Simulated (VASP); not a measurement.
Wanted: the native input for a VASP 6.6.1 run.

- Task: single point
- Functional: PBEsol
- Potentials or basis: VASP PAW PBE potentials, release 64 (F, Br, Li_sv)
- Cutoff: 520 eV
- k mesh: 6 × 6 × 6
- Occupations: gaussian, width 0.01 eV
- Spin: no spin polarisation
- Dipole correction: no
- Further INCAR settings: ALGO = Normal; EDIFF = 1e-06; NBANDS = 18

The structure of Li2BrF lies in POSCAR:

```
Li2BrF
1.0
    1.7353772093      1.0019204989      5.4684601420
   -1.7353772093      1.0019204989      5.4684601420
    0.0000000000     -2.0038409979      5.4684601420
F Br Li
1 1 2
Direct
    1.0000000000      0.0000000000      0.0000000000
    0.5000000000      0.5000000000      0.5000000000
    0.2670198432      0.2670198432      0.2670198432
    0.7329801568      0.7329801568      0.7329801568
```

One way to write it, as run:

INCAR

```
SYSTEM = Li2BrF
ALGO = Normal ; EDIFF = 1E-6
ENCUT = 520 ; GGA = PS
ISIF = 2 ; ISMEAR = 0
LASPH = .True. ; LCHARG = .False.
LREAL = .False. ; LWAVE = .False.
NBANDS = 18 ; NELM = 80
PREC = Accurate ; SIGMA = 0.01
```

KPOINTS

```
k-points
0
Gamma
  6 6 6
  0 0 0
```

Potentials or basis: VASP PAW PBE potentials, release 64 (F, Br, Li_sv).

Command:

```console
$ cat potpaw_PBE.64/F/POTCAR potpaw_PBE.64/Br/POTCAR potpaw_PBE.64/Li_sv/POTCAR > POTCAR
$ mpirun -np 1 vasp_std > vasp.out
```

It gave:

```yaml
Band_gap_on_the_k_mesh: 3.32 eV
```

It took 2.1 min on 1 thread of Oxide Virtual Turin-like Processor, with other jobs on the host, peak memory 0.29 GiB.
